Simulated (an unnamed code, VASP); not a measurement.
## Ti4C5: VASP beside the unnamed code

```
C Ti
1.0
     3.06036    0.00000    0.00000
    -1.53018    2.65035    0.00000
     0.00000    0.00000   27.74570
C Ti
5 4
Direct
  0.33333 0.66667 0.30635
  0.00000 0.00000 0.39641
  0.66667 0.33333 0.48649
  0.33333 0.66667 0.57926
  0.66667 0.83333 0.64159
  0.66667 0.33333 0.35138
  0.33333 0.66667 0.44144
  0.00000 0.00000 0.52958
  0.66667 0.33333 0.61635
```

Alike in both runs: task single point; functional r2SCAN; k mesh 12 × 12 × 1; occupations gaussian, width 0.1 eV; no spin polarisation.

|  | VASP | unnamed code |
| --- | --- | --- |
| version | VASP 6.6.1 | unnamed code |
| potentials or method | VASP PAW PBE potentials, release 64 (C, Ti_sv) | scalar-relativistic, plane waves, PAW |
| plane-wave cutoff (eV) | 520 | 500 |
| valence electrons in the cell | 68 | 68 |

```csv
,VASP,unnamed code,unnamed code less VASP
gap on the k mesh at the Fermi level (eV),none,none,-
rms of the force components (eV/Å),1.718,1.695,-0.0224
```

VASP's potentials were made for PBE, not for r2SCAN. A gap of «none» marks a metal or a gap that the smearing closes. The unnamed code's warnings: xc potential rough in thin density.

How long it took:

- unnamed code: 57 s of wall time on 2 threads of an Arm Neoverse V2, started by `dft run input.yaml --threads 2 --pin off --max-ram 5120MiB --backend cpu --events-out ev --progress --plain --runs-dir out`.

Each run was timed once on a shared host, so it is rough. A time includes anything else that the run computed. The unnamed code was a development build. These times show the scale of the cost.
